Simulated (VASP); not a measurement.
# SnSe2 in VASP: a series of runs, part 2 of 2

VASP 6.6.1. Earlier steps stand in the parts before.

**3. Single point, PBE (strain -4.0%)**

The input, INCAR:

```
ALGO = Normal ; DIPOL = 0.5 0.5 0.299
EDIFF = 1E-6 ; ENCUT = 520
GGA = PE ; IDIPOL = 3
ISIF = 2 ; ISMEAR = -1
LASPH = True ; LCHARG = False
LDIPOL = True ; LREAL = False
LWAVE = False ; NBANDS = 20
NELM = 100 ; PREC = Accurate
SIGMA = 0.02
```

The input, KPOINTS:

```
k-points
0
Gamma
  12 12 1
```

The input, POSCAR:

```
SnSe2
1.0
    3.6817855874      0.0000000000      0.0000000000
   -1.8408927937      3.1885198499      0.0000000000
    0.0000000000      0.0000000000     30.0650267632
Sn Se
1 2
Direct
    0.0000000000      0.0000000000      0.2993511388
    0.3333333333      0.6666666667      0.3532881762
    0.6666666667      0.3333333333      0.2454141014
```

Potentials or basis: VASP PAW PBE potentials, release 64 (Sn_d, Se).

Command:

```console
$ cat potpaw_PBE.64/Sn_d/POTCAR potpaw_PBE.64/Se/POTCAR > POTCAR
$ mpirun -np 1 vasp_std > vasp.out
```

OUTCAR:

```text
EDIFF = 1E-6
   ENCUT = 520
   GGA = PE
   ISIF = 2
   ISMEAR = -1
   LASPH = True
   LREAL = False
   NELM = 100
   PREC = Accurate

 ion  position               nearest neighbor table
   1  0.000  0.000  0.299-   3 2.67   2 2.67   3 2.67   2 2.67   3 2.67   2 2.67
   2  0.333  0.667  0.353-   1 2.67   1 2.67   1 2.67
   3  0.667  0.333  0.245-   1 2.67   1 2.67   1 2.67

  LATTYP: Found a hexagonal cell.
 ALAT       =     3.6817855874
 C/A-ratio  =     8.1658820291

  Lattice vectors:

 A1 = (   3.6817855874,   0.0000000000,   0.0000000000)
 A2 = (  -1.8408927937,   3.1885198499,   0.0000000000)
 A3 = (   0.0000000000,   0.0000000000,  30.0650267632)

Analysis of symmetry for initial positions (statically):
=====================================================================
 Subroutine PRICEL returns:
 Original cell was already a primitive cell.

 Routine SETGRP: Setting up the symmetry group for a
 hexagonal supercell.

 Subroutine GETGRP returns: Found 12 space group operations
 (whereof  6 operations were pure point group operations)
 out of a pool of 24 trial point group operations.

The static configuration has the point symmetry C_3v.
 The point group associated with its full space group is D_3d.

Analysis of symmetry for dynamics (positions and initial velocities):
=====================================================================
 Subroutine PRICEL returns:
 Original cell was already a primitive cell.

 Routine SETGRP: Setting up the symmetry group for a
 hexagonal supercell.

 Subroutine GETGRP returns: Found 12 space group operations
 (whereof  6 operations were pure point group operations)
 out of a pool of 24 trial point group operations.

The dynamic configuration has the point symmetry C_3v.
 The point group associated with its full space group is D_3d.

 Subroutine INISYM returns: Found 12 space group operations
 (whereof  6 operations are pure point group operations),
 and found     1 'primitive' translations

----------------------------------------------------------------------------------------

                                     Primitive cell

  volume of cell :     352.9468

  direct lattice vectors                    reciprocal lattice vectors
     3.681785587  0.000000000  0.000000000     0.271607343  0.156812572  0.000000000
    -1.840892794  3.188519850  0.000000000     0.000000000  0.313625145  0.000000000
     0.000000000  0.000000000 30.065026763     0.000000000  0.000000000  0.033261238

  length of vectors
     3.681785587  3.681785587 30.065026763     0.313625145  0.313625145  0.033261238

  position of ions in fractional coordinates (direct lattice)
     0.000000000  0.000000000  0.299351139
     0.333333333  0.666666667  0.353288176
     0.666666667  0.333333333  0.245414101

  ion indices of the primitive-cell ions
   primitive index   ion index
                 1           1
                 2           2
                 3           3

----------------------------------------------------------------------------------------

 KPOINTS: k-points

Automatic generation of k-mesh.
[... 23 lines left out ...]
  0.000000  0.000000  0.000000      1.000000
  0.083333 -0.000000  0.000000      6.000000
  0.166667  0.000000  0.000000      6.000000
  0.250000 -0.000000  0.000000      6.000000
  0.333333  0.000000  0.000000      6.000000
  0.416667 -0.000000  0.000000      6.000000
[... 11 lines left out ...]
  0.333333  0.250000  0.000000     12.000000
  0.333333  0.333333  0.000000      2.000000
   k-points           NKPTS =     19   k-points in BZ     NKDIM =     19   number of bands    NBANDS=     20
   number of dos      NEDOS =    301   number of ions     NIONS =      3
   total plane-waves  NPLWV = 175616
   dimension x,y,z NGX =    28 NGY =   28 NGZ =  224
   dimension x,y,z NGXF=    56 NGYF=   56 NGZF=  448
   ions per type =               1   2
   NGX,Y,Z   is equivalent  to a cutoff of  12.64, 12.64, 12.39 a.u.
   NGXF,Y,Z  is equivalent  to a cutoff of  25.29, 25.29, 24.77 a.u.
 SYSTEM =  unknown system
   PREC   = accura    normal or accurate (medium, high low for compatibility)
   ISTART =      0    job   : 0-new  1-cont  2-samecut
   ICHARG =      2    charge: 1-file 2-atom 10-const
   ISPIN  =      1    spin polarized calculation?
   LNONCOLLINEAR =      F non collinear calculations
   LSORBIT =      F    spin-orbit coupling
   LASPH  =      T    aspherical Exc in radial PAW
   ENCUT  =  520.0 eV  38.22 Ry    6.18 a.u.   6.85  6.85 55.90*2*pi/ulx,y,z
   NELM   =    100;   NELMIN=  2; NELMDL= -5     # of ELM steps
   EDIFF  = 0.1E-05   stopping-criterion for ELM
   LREAL  =      F    real-space projection
   EDIFFG = 0.1E-04   stopping-criterion for IOM
   NSW    =      0    number of steps for IOM
   IBRION =     -1    ionic relax: 0-MD 1-quasi-New 2-CG
   NFREE  =      0    steps in history (QN), initial steepest desc. (CG)
   ISIF   =      2    stress and relaxation
   ISYM   =      2    0-nonsym 1-usesym 2-fastsym
   POTIM  = 0.5000    time-step for ionic-motion
   TEBEG  =    0.0;   TEEND  =   0.0 temperature during run
   PSTRESS=    0.0 pullay stress
   NELECT =      26.0000    total number of electrons
   NUPDOWN=      -1.0000    fix difference up-down
   EMIN   =  10.00;   EMAX   =-10.00  energy-range for DOS
   EFERMI =   0.00;   METHOD = LEGACY
   ISMEAR =    -1;   SIGMA  =   0.02  broadening in eV -4-tet -1-fermi 0-gaus
   EFERMI_NEDOS =   21; number of points for ismear=-14 and -15
   IALGO  =     38    algorithm
   IMIX   =      4    mixing-type and parameters
     AMIX     =   0.40;   BMIX     =  1.00
     AMIX_MAG =   1.60;   BMIX_MAG =  1.00
  volume/ion in A,a.u.               =     117.65       793.93
  Fermi-wavevector in a.u.,A,eV,Ry     =   0.686272  1.296866  6.407924  0.470969
  Thomas-Fermi vector in A             =   1.766453
   LORBIT       =      0    0 simple, 1 ext, 2 COOP (PROOUT), +10 PAW based schemes
   GGA     = PE    functional components
   LHFCALC =     F    Hartree Fock is set to
   AEXX    =    0.0000 exact exchange contribution
   IVDW    =     0    specifies the selected vdW correction
   LEPSILON=     F    determine dielectric tensor
   LRPA    =     F    only Hartree local field effects (RPA)
 non-spin polarized calculation
  energy-cutoff  :      520.00
  volume of cell :      352.95
 maximum number of plane-waves:      9542
 NGX is ok and might be reduce to    28
   NGX = 13   NGY = 13   NGZ =111

 dipolmoment           0.000000      0.000000     -0.000008 electrons x Angstroem

 number of electron      26.0000011 magnetization

 dipolmoment           0.000000      0.000000      0.000006 electrons x Angstroem

 Free energy of the ion-electron system (eV)
  ---------------------------------------------------
  ext. energy  EPLUGINS =         0.00000000
  ---------------------------------------------------
  free energy    TOTEN  =       -11.69168034 eV

  energy without entropy =      -11.69168034  energy(sigma->0) =      -11.69168034

 E-fermi :  -3.1050     XC(G=0):  -2.3867

 val. band max:       -3.4368932340   @ k =   0.0833  -0.0000   0.0000
 cond. band min:      -2.7898723689   @ k =   0.5000  -0.0000   0.0000
 fundamental gap:      0.6470208651
 Fermi energy:        -3.1049846733

 k-point     1 :       0.0000    0.0000    0.0000
  band No.  band energies     occupation
      1     -24.8491      2.00000
      2     -24.8491      2.00000
      3     -24.7892      2.00000
      4     -24.7753      2.00000
      5     -24.7753      2.00000
      6     -17.6213      2.00000
[... 426 lines left out ...]
     19       5.4062      0.00000
     20       5.4092      0.00000

------------------------ aborting loop because EDIFF is reached ----------------------------------------

 vacuum level on the upper side and lower side of the slab       (xc-potential included)        -0.007        -0.007

  FORCE on cell =-STRESS in cart. coord.  units (eV):
  Direction    XX          YY          ZZ          XY          YZ          ZX
  --------------------------------------------------------------------------------------
  -------------------------------------------------------------------------------------
  Total        3.7852737      3.7852737      1.2034709     -0.0000000      0.0000000      0.0000000
  in kB       17.1829866     17.1829866      5.4630727     -0.0000000      0.0000000      0.0000000
  external PRESSURE =      13.2763486 kB  Pullay stress =       0.0000000 kB

 VOLUME and BASIS-vectors are now :
 -----------------------------------------------------------------------------
  energy-cutoff  :      520.00
  volume of cell :      352.95
      direct lattice vectors                 reciprocal lattice vectors
     3.681785587  0.000000000  0.000000000     0.271607343  0.156812572  0.000000000
    -1.840892794  3.188519850  0.000000000     0.000000000  0.313625145  0.000000000
     0.000000000  0.000000000 30.065026763     0.000000000  0.000000000  0.033261238

 POSITION                                       TOTAL-FORCE (eV/Angst)
 -----------------------------------------------------------------------------------
      0.00000      0.00000      9.00000         0.000000     -0.000000      0.000000
     -0.00000      2.12568     10.62162        -0.000000      0.000000      0.374799
      1.84089      1.06284      7.37838         0.000000      0.000000     -0.374799
 -----------------------------------------------------------------------------------
    total drift:                               -0.000000     -0.000000      0.000150

  FREE ENERGIE OF THE ION-ELECTRON SYSTEM (eV)
  ---------------------------------------------------
  free  energy   TOTEN  =       -11.6916803406 eV

  energy  without entropy=      -11.6916803365  energy(sigma->0) =      -11.69168034

 vacuum level on the upper side and lower side of the slab         2.163         2.163
```

Run time: 3.8 min. Hardware: 1 thread of Intel Xeon Platinum 8259CL at 2.50GHz (Skylake/Cascade Lake), shared host; peak memory 0.49 GiB.

What came out:

- Free energy: -11.6917 eV
- Largest force: 0.375 eV/Å
- Band gap on the k mesh: 0.65 eV (least direct gap 1.14 eV)

Forces on the atoms (eV/Å):
```
Sn   0.000  0.000  0.000
Se   0.000  0.000  0.375
Se   0.000  0.000 -0.375
```

Caveat: the cell differs from its parent crystal (strain -4.0%); spin-orbit coupling is left out, which moves the levels of the heavy elements.

**4. Single point, PBE (strain -3.0%)**

The input, INCAR:

```
PREC = Accurate
ENCUT = 520
EDIFF = 1E-7
ISMEAR = -1
SIGMA = 0.02
LREAL = False
LASPH = True
NELM = 80
ALGO = Normal
ISIF = 2
LWAVE = False
LCHARG = True
LDIPOL = True
IDIPOL = 3
DIPOL = 0.5 0.5 0.299
GGA = PE
LELF = True
LVHAR = True
LVACPOTAV = True
NBANDS = 20
```

The input, KPOINTS:

```
regular mesh
0
Gamma
  12 12 1
```

The input, POSCAR:

```
SnSe2
1.0
    3.7201375206      0.0000000000      0.0000000000
   -1.8600687603      3.2217335984      0.0000000000
    0.0000000000      0.0000000000     30.0650267632
Sn Se
1 2
Direct
    0.0000000000      0.0000000000      0.2993511388
    0.3333333333      0.6666666667      0.3528865582
    0.6666666667      0.3333333333      0.2458157194
```

Command:

```console
$ cat potpaw_PBE.64/Sn_d/POTCAR potpaw_PBE.64/Se/POTCAR > POTCAR
$ mpirun -np 1 vasp_std > vasp.out
```

Run time: 5 min. Hardware: 1 thread of Intel Xeon Platinum 8259CL at 2.50GHz (Skylake/Cascade Lake), shared host; peak memory 0.51 GiB.

The run converged. Its results:

```
Free energy                            : -11.7534 eV
Largest force                          : 0.363 eV/Å
Band gap on the k mesh                 : 0.71 eV (least direct gap 1.15 eV)
Ionisation potential of the upper face : 5.73 eV
```

Forces on the atoms (eV/Å):
```
Sn   0.000  0.000  0.000
Se   0.000  0.000  0.363
Se   0.000  0.000 -0.363
```

Levels at points of the mesh, in eV from the valence-band top:
```csv
k point,band 10,band 11,band 12,band 13,band 14,band 15,band 16,band 17
"(0.00, 0.00, 0.00)",-0.46,-0.46,-0.05,-0.05,1.81,3.28,4.76,4.76
"(0.50, 0.00, 0.00)",-2.69,-2.34,-1.04,-0.44,0.71,4.03,5.06,5.33
```

Caveat: the cell differs from its parent crystal (strain -3.0%); spin-orbit coupling is left out, which moves the levels of the heavy elements.

**5. Overview**

| level | cell | smearing | gap on the mesh (eV) | largest force (eV/Å) |
| --- | --- | --- | --- | --- |
| r2SCAN | a = 3.950, b = 3.950, c = 30.065 Å, angles 90.0, 90.0, 120.0°, 3 atoms, strain +3.0% | gaussian 0.01 eV | 1.23 | 0.02 |
| PBE | a = 3.682, b = 3.682, c = 30.065 Å, angles 90.0, 90.0, 120.0°, 3 atoms, strain -4.0% | fermi-dirac 0.02 eV | 0.65 | 0.37 |
| PBE | a = 3.720, b = 3.720, c = 30.065 Å, angles 90.0, 90.0, 120.0°, 3 atoms, strain -3.0% | fermi-dirac 0.02 eV | 0.71 | 0.36 |

Alike in all rows: task single point; potentials or basis VASP PAW PBE potentials, release 64 (Sn_d, Se); no spin polarisation; k mesh 12 × 12 × 1; cutoff (eV) 520.

Caveats: spin-orbit coupling is left out, which moves the levels of the heavy elements; the PAW data sets were made with another functional, which shifts forces and pressure a little (at least some runs).

Total energies depend on the potentials used, so only differences within one code and one set of settings carry meaning.
